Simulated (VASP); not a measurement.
# Mo (I4/mmm) in VASP: a series of runs

The runs below take Mo through single point, with r2SCAN.

All numbers are computed with VASP 6.6.1; they aren't measurements. Logs are shortened: lines on timing, memory, paths and dates and some standing lists are left out, and cuts for length are marked.

### 1 The cell of the first run

The structure is tetragonal, space group I4/mmm (No. 139). Conventional cell: a = 3.048 Å, b = 3.048 Å, c = 3.189 Å, α = 90.00°, β = 90.00°, γ = 90.00°. Mo (site symmetry 4/mmm) has 14 Mo at 2.68 to 3.19 Å within 3.5 Å.

### 2 Single point, r2SCAN (strain -0.030 along x and y, +0.015 along z)

POSCAR reads:

```
Mo
1.0
   -1.5238700000      1.5238700000      1.5945650000
    1.5238700000     -1.5238700000      1.5945650000
    1.5238700000      1.5238700000     -1.5945650000
Mo
1
Direct
    0.0000000000      0.0000000000      0.0000000000
```

INCAR.step1 reads:

```
PREC = Accurate
ENCUT = 520
ISMEAR = 0
SIGMA = 0.15
LREAL = F
LASPH = T
NELM = 100
NBANDS = 13
GGA = PE
ALGO = Normal
EDIFF = 1E-4
LWAVE = T
LCHARG = F
```

INCAR.step2 reads:

```
PREC = Accurate
ENCUT = 520
EDIFF = 1E-6
ISMEAR = 0
SIGMA = 0.15
LREAL = F
LASPH = T
NELM = 100
ALGO = Normal
ISIF = 2
LWAVE = F
LCHARG = F
METAGGA = R2SCAN
LMIXTAU = T
NBANDS = 13
ISTART = 1
```

KPOINTS reads:

```
regular mesh
0
Gamma
  22 22 22
```

Potentials or basis: VASP PAW PBE potentials, release 64 (Mo_sv).

Launch:

```console
> cat potpaw_PBE.64/Mo_sv/POTCAR > POTCAR
> cp INCAR.step1 INCAR
> mpirun -np 1 vasp_std > vasp.out
> cp INCAR.step2 INCAR
> mpirun -np 1 vasp_std > vasp.out
```

OUTCAR:

```text
PREC = Accurate
   ENCUT = 520
   EDIFF = 1E-6
   ISMEAR = 0
   LREAL = F
   LASPH = T
   NELM = 100
   ISIF = 2
   METAGGA = R2SCAN
   ISTART = 1

 ion  position               nearest neighbor table
   1  0.000  0.000  0.000-

  LATTYP: Found a body centered tetragonal cell.
 ALAT       =     3.0477400000
 C/A-ratio  =     1.0463917526

  Lattice vectors:

 A1 = (  -1.5238700000,   1.5238700000,   1.5945650000)
 A2 = (   1.5238700000,  -1.5238700000,   1.5945650000)
 A3 = (   1.5238700000,   1.5238700000,  -1.5945650000)

Analysis of symmetry for initial positions (statically):
=====================================================================
 Subroutine PRICEL returns:
 Original cell was already a primitive cell.

 Routine SETGRP: Setting up the symmetry group for a
 body centered tetragonal supercell.

 Subroutine GETGRP returns: Found 16 space group operations
 (whereof 16 operations were pure point group operations)
 out of a pool of 16 trial point group operations.

The static configuration has the point symmetry D_4h.

Analysis of symmetry for dynamics (positions and initial velocities):
=====================================================================
 Subroutine PRICEL returns:
 Original cell was already a primitive cell.

 Routine SETGRP: Setting up the symmetry group for a
 body centered tetragonal supercell.

 Subroutine GETGRP returns: Found 16 space group operations
 (whereof 16 operations were pure point group operations)
 out of a pool of 16 trial point group operations.

The dynamic configuration has the point symmetry D_4h.

 Subroutine INISYM returns: Found 16 space group operations
 (whereof 16 operations are pure point group operations),
 and found     1 'primitive' translations

----------------------------------------------------------------------------------------

                                     Primitive cell

  volume of cell :      14.8115

  direct lattice vectors                    reciprocal lattice vectors
    -1.523870000  1.523870000  1.594565000     0.000000000  0.328111978  0.313565142
     1.523870000 -1.523870000  1.594565000     0.328111978  0.000000000  0.313565142
     1.523870000  1.523870000 -1.594565000     0.328111978  0.328111978  0.000000000

  length of vectors
     2.680857529  2.680857529  2.680857529     0.453850821  0.453850821  0.464020409

  position of ions in fractional coordinates (direct lattice)
     0.000000000  0.000000000  0.000000000

[... 83 lines left out ...]
   POTIM  = 0.5000    time-step for ionic-motion
   TEBEG  =    0.0;   TEEND  =   0.0 temperature during run
   PSTRESS=    0.0 pullay stress
   NELECT =      14.0000    total number of electrons
   NUPDOWN=      -1.0000    fix difference up-down
   EMIN   =  10.00;   EMAX   =-10.00  energy-range for DOS
   EFERMI =   0.00;   METHOD = LEGACY
   ISMEAR =     0;   SIGMA  =   0.15  broadening in eV -4-tet -1-fermi 0-gaus
   EFERMI_NEDOS =   21; number of points for ismear=-14 and -15
   IALGO  =     38    algorithm
   IMIX   =      4    mixing-type and parameters
     AMIX     =   0.40;   BMIX     =  1.00
     AMIX_MAG =   1.60;   BMIX_MAG =  1.00
  volume/ion in A,a.u.               =      14.81        99.95
  Fermi-wavevector in a.u.,A,eV,Ry     =   1.606638  3.036106 35.120543  2.581287
  Thomas-Fermi vector in A             =   2.702794
   LORBIT       =      0    0 simple, 1 ext, 2 COOP (PROOUT), +10 PAW based schemes
   METAGGA = R2SCAN    functional components
   LHFCALC =     F    Hartree Fock is set to
   AEXX    =    0.0000 exact exchange contribution
   IVDW    =     0    specifies the selected vdW correction
   LEPSILON=     F    determine dielectric tensor
   LRPA    =     F    only Hartree local field effects (RPA)
 non-spin polarized calculation
 Gauss-broadening in eV      SIGMA  =   0.15
  energy-cutoff  :      520.00
  volume of cell :       14.81
 maximum number of plane-waves:       411
   NGX =  9   NGY =  9   NGZ =  9

 number of electron      13.9999999 magnetization

 Free energy of the ion-electron system (eV)
  ---------------------------------------------------
  ext. energy  EPLUGINS =         0.00000000
  ---------------------------------------------------
  free energy    TOTEN  =       -26.01027201 eV

  energy without entropy =      -26.00422364  energy(sigma->0) =      -26.00724783

 E-fermi :  13.4570     XC(G=0): -14.9812

 val. band max:       13.4556146641   @ k =  -0.3182  -0.4091   0.2727
 cond. band min:      13.4635783048   @ k =   0.3636   0.0909   0.0455
 fundamental gap:      0.0079636408
 Fermi energy:        13.4570419574

 k-point     1 :       0.0000    0.0000    0.0000
  band No.  band energies     occupation
      1     -49.7959      2.00000
      2     -22.1289      2.00000
      3     -22.1202      2.00000
      4     -22.1202      2.00000
      5       5.6183      2.00000
      6      11.7390      2.00000
      7      11.7390      2.00000
      8      12.3166      2.00000
      9      15.0457      0.00000
     10      15.7950      0.00000
     11      28.3983      0.00000
     12      29.3589      0.00000
     13      29.3589      0.00000
[... 354 lines left out ...]
  band No.  band energies     occupation
      1     -49.4517      2.00000
      2     -23.8265      2.00000
      3     -22.6394      2.00000
      4     -22.1457      2.00000
      5       7.6885      2.00000
      6       9.9013      2.00000
      7      14.1083      0.00000
      8      15.1994      0.00000
      9      16.3289      0.00000
     10      18.3902      0.00000
     11      26.5106      0.00000
     12      26.9209      0.00000
     13      33.3601      0.00000

 [... further k-points ...]

------------------------ aborting loop because EDIFF is reached ----------------------------------------

  FORCE on cell =-STRESS in cart. coord.  units (eV):
  Direction    XX          YY          ZZ          XY          YZ          ZX
  --------------------------------------------------------------------------------------
  -------------------------------------------------------------------------------------
  Total        2.1863842      2.1863842      0.6912518      0.0000000     -0.0000000      0.0000000
  in kB      236.5042847    236.5042847     74.7736888      0.0000000     -0.0000000      0.0000000
  external PRESSURE =     182.5940861 kB  Pullay stress =       0.0000000 kB

 VOLUME and BASIS-vectors are now :
 -----------------------------------------------------------------------------
  energy-cutoff  :      520.00
  volume of cell :       14.81
      direct lattice vectors                 reciprocal lattice vectors
    -1.523870000  1.523870000  1.594565000     0.000000000  0.328111978  0.313565142
     1.523870000 -1.523870000  1.594565000     0.328111978  0.000000000  0.313565142
     1.523870000  1.523870000 -1.594565000     0.328111978  0.328111978  0.000000000

 POSITION                                       TOTAL-FORCE (eV/Angst)
 -----------------------------------------------------------------------------------
      0.00000      0.00000      0.00000         0.000000     -0.000000     -0.000000
 -----------------------------------------------------------------------------------
    total drift:                                0.000000     -0.000000      0.000000

  FREE ENERGIE OF THE ION-ELECTRON SYSTEM (eV)
  ---------------------------------------------------
  free  energy   TOTEN  =       -26.0102720145 eV

  energy  without entropy=      -26.0042236356  energy(sigma->0) =      -26.00724783
```

OUTCAR.step1:

```text
PREC = Accurate
   ENCUT = 520
   ISMEAR = 0
   LREAL = F
   LASPH = T
[... 600 lines left out ...]

 POSITION                                       TOTAL-FORCE (eV/Angst)
 -----------------------------------------------------------------------------------
      0.00000      0.00000      0.00000         0.000000      0.000000      0.000000
 -----------------------------------------------------------------------------------
    total drift:                                0.000000     -0.000000     -0.000000

  FREE ENERGIE OF THE ION-ELECTRON SYSTEM (eV)
  ---------------------------------------------------
  free  energy   TOTEN  =       -10.8578361392 eV

  energy  without entropy=      -10.8509840284  energy(sigma->0) =      -10.85441008
```

OSZICAR.step1:

```text
N       E                     dE             d eps       ncg     rms          rms(c)
DAV:   1     0.929462094881E+02    0.92946E+02   -0.80891E+03 21870   0.111E+03
DAV:   2    -0.103011980948E+02   -0.10325E+03   -0.99435E+02 24939   0.313E+02
DAV:   3    -0.114599277475E+02   -0.11587E+01   -0.11557E+01 24354   0.331E+01
DAV:   4    -0.114625196312E+02   -0.25919E-02   -0.25918E-02 24399   0.190E+00
DAV:   5    -0.114625354322E+02   -0.15801E-04   -0.15802E-04 24004   0.132E-01    0.166E+01
DAV:   6    -0.109406739879E+02    0.52186E+00   -0.62454E-01 22329   0.987E+00    0.507E+00
DAV:   7    -0.108614040395E+02    0.79270E-01   -0.14442E-01 24119   0.456E+00    0.830E-01
DAV:   8    -0.108577824445E+02    0.36216E-02   -0.38298E-03 22569   0.794E-01    0.156E-01
DAV:   9    -0.108578361392E+02   -0.53695E-04   -0.71475E-05 16007   0.111E-01
   1 F= -.10857836E+02 E0= -.10854410E+02  d E =-.685211E-02
```

Run time: 6.3 min. Hardware: 1 thread of Intel Xeon Platinum 8488C (Sapphire Rapids), shared host; peak memory 0.25 GiB.

What came out:

```yaml
Free_energy: -26.0103 eV
Pressure: 18.3 GPa
Band_gap_on_the_k_mesh: zero (bands 7 and 8 overlap by 5.60 eV)
```

Caveat: the cell differs from its parent crystal (strain -0.030 along x and y, +0.015 along z); the stress differs along the axes, from 7 to 24 GPa; the PAW data sets were made with another functional, which shifts forces and pressure a little.

### 3 Single point, r2SCAN (strain -0.030 along x and y, +0.030 along z)

POSCAR reads:

```
Mo
1.0
   -1.5238700000      1.5238700000      1.6181300000
    1.5238700000     -1.5238700000      1.6181300000
    1.5238700000      1.5238700000     -1.6181300000
Mo
1
Direct
    0.0000000000      0.0000000000      0.0000000000
```

INCAR.step1 reads:

```
ALGO = Normal
EDIFF = 1E-4
ENCUT = 520
GGA = PE
ISMEAR = 0
LASPH = T
LCHARG = F
LREAL = F
LWAVE = T
NBANDS = 13
NELM = 60
PREC = Accurate
SIGMA = 0.15
```

INCAR.step2 reads:

```
ALGO = Normal
EDIFF = 1E-7
ENCUT = 520
ISIF = 2
ISMEAR = 0
ISTART = 1
LASPH = T
LCHARG = F
LMIXTAU = T
LREAL = F
LWAVE = F
METAGGA = R2SCAN
NBANDS = 13
NELM = 60
PREC = Accurate
SIGMA = 0.15
```

KPOINTS reads:

```
k-points
0
Gamma
  22 22 22
```

Potentials or basis: VASP PAW PBE potentials, release 64 (Mo_sv).

Launch:

```console
> cat potpaw_PBE.64/Mo_sv/POTCAR > POTCAR
> cp INCAR.step1 INCAR
> mpirun -np 1 vasp_std > vasp.out
> cp INCAR.step2 INCAR
> mpirun -np 1 vasp_std > vasp.out
```

Run time: 6.9 min. Hardware: 1 thread of Intel Xeon Platinum 8488C (Sapphire Rapids), shared host; peak memory 0.25 GiB.

Results (log left out):

```
Free energy            : -26.0154 eV
Pressure               : 13.6 GPa
Band gap on the k mesh : zero (bands 7 and 8 overlap by 5.41 eV)
```

Stress tensor (GPa, compression positive):
```
20.33  0.00  0.00
 0.00 20.33  0.00
 0.00  0.00  0.08
```

Levels at points of the mesh, in eV from the Fermi level:
| k point | band 3 | band 4 | band 5 | band 6 | band 7 | band 8 | band 9 | band 10 | band 11 | band 12 |
| --- | --- | --- | --- | --- | --- | --- | --- | --- | --- | --- |
| (0.00, 0.00, 0.00) | -35.61 | -35.61 | -7.79 | -1.72 | -1.72 | -0.98 | 1.44 | 2.40 | 14.76 | 16.00 |
| (0.50, 0.00, 0.00) | -36.11 | -35.62 | -5.82 | -3.50 | 1.42 | 1.58 | 2.78 | 5.12 | 12.64 | 12.68 |
| (0.50, 0.50, 0.00) | -36.20 | -35.69 | -5.93 | -4.30 | 2.11 | 2.60 | 3.02 | 5.30 | 12.51 | 13.31 |
| (0.50, 0.50, 0.50) | -36.70 | -36.70 | -6.07 | -5.90 | 4.23 | 4.44 | 4.44 | 8.71 | 10.36 | 10.36 |

Caveat: the cell differs from its parent crystal (strain -0.030 along x and y, +0.030 along z); the stress differs along the axes, from 0 to 20 GPa; the PAW data sets were made with another functional, which shifts forces and pressure a little.

### 4 Single point, r2SCAN (strain +0.000 along x and y, -0.030 along z)

POSCAR reads:

```
Mo
1.0
   -1.5710000000      1.5710000000      1.5238700000
    1.5710000000     -1.5710000000      1.5238700000
    1.5710000000      1.5710000000     -1.5238700000
Mo
1
Direct
    0.0000000000      0.0000000000      0.0000000000
```

INCAR.step1 reads:

```
SYSTEM = Mo
ALGO     = Normal         ! electronic algorithm
EDIFF    = 1E-4           ! SCF threshold, eV
ENCUT    = 520            ! plane-wave cutoff, eV
GGA      = PE             ! functional
ISMEAR   = 0              ! smearing method
LASPH    = .True.         ! aspherical terms in the spheres
LCHARG   = .False.        ! write CHGCAR
LREAL    = .False.        ! projectors in reciprocal space
LWAVE    = .True.         ! write WAVECAR
NBANDS   = 13             ! bands
NELM     = 60             ! most SCF steps
PREC     = Accurate       ! precision mode
SIGMA    = 0.15           ! smearing width, eV
```

INCAR.step2 reads:

```
SYSTEM = Mo
ALGO     = Normal         ! electronic algorithm
EDIFF    = 1E-6           ! SCF threshold, eV
ENCUT    = 520            ! plane-wave cutoff, eV
ISIF     = 2              ! what is computed and relaxed
ISMEAR   = 0              ! smearing method
ISTART   = 1            
LASPH    = .True.         ! aspherical terms in the spheres
LCHARG   = .True.         ! write CHGCAR
LELF     = .True.         ! ELF
LMIXTAU  = .True.       
LREAL    = .False.        ! projectors in reciprocal space
LVHAR    = .True.       
LWAVE    = .False.        ! write WAVECAR
METAGGA  = R2SCAN         ! meta-GGA
NBANDS   = 13             ! bands
NELM     = 60             ! most SCF steps
PREC     = Accurate       ! precision mode
SIGMA    = 0.15           ! smearing width, eV
```

KPOINTS reads:

```
k-points
0
Gamma
  22 22 22
  0 0 0
```

Launch:

```console
> cat potpaw_PBE.64/Mo_sv/POTCAR > POTCAR
> cp INCAR.step1 INCAR
> mpirun -np 1 vasp_std > vasp.out
> cp INCAR.step2 INCAR
> mpirun -np 1 vasp_std > vasp.out
```

It took 6.3 min on 1 thread of Intel Xeon Platinum 8488C (Sapphire Rapids), shared host; peak memory 0.26 GiB.

The run converged. Its results:

```
Free energy            : -26.0450 eV
Pressure               : 12.9 GPa
Band gap on the k mesh : zero (bands 7 and 8 overlap by 5.73 eV)
```

Stress tensor (GPa, compression positive):
```
 9.22  0.00  0.00
 0.00  9.22  0.00
 0.00  0.00 20.22
```

Levels at points of the mesh, in eV from the Fermi level:
```
           k point  band 4  band 5  band 6  band 7  band 8  band 9  band 10  band 11
(0.00, 0.00, 0.00)  -35.60   -7.79   -1.76   -1.36   -1.36    1.70     2.22    15.33
(0.50, 0.00, 0.00)  -35.64   -5.86   -3.92    1.84    2.06    2.87     5.22    12.56
(0.50, 0.50, 0.00)  -35.60   -5.81   -3.49    1.56    1.64    2.56     5.16    12.65
(0.50, 0.50, 0.50)  -36.69   -6.02   -5.93    4.33    4.33    4.44     9.51     9.51
```

Caveat: the cell differs from its parent crystal (strain +0.000 along x and y, -0.030 along z); the stress differs along the axes, from 9 to 20 GPa; the PAW data sets were made with another functional, which shifts forces and pressure a little.

### 5 Overview

```csv
cell,gap on the mesh (eV),pressure (GPa)
"a = 2.681 Å, angles 110.7, 110.7, 107.0°, 1 atom",none,18.3
"a = 2.695 Å, angles 111.1, 111.1, 106.2°, 1 atom",none,13.6
"a = 2.694 Å, angles 108.7, 108.7, 111.1°, 1 atom",none,12.9
```

Alike in all rows: task single point; level r2SCAN; potentials or basis VASP PAW PBE potentials, release 64 (Mo_sv); no spin polarisation; k mesh 22 × 22 × 22; cutoff (eV) 520; smearing gaussian 0.15 eV.

Caveats: the PAW data sets were made with another functional, which shifts forces and pressure a little; the stress differs along the axes, from 7 to 24 GPa (at least some runs); the stress differs along the axes, from 0 to 20 GPa (at least some runs); the stress differs along the axes, from 9 to 20 GPa (at least some runs).

Absolute energies hang on the potentials; compare differences alone.
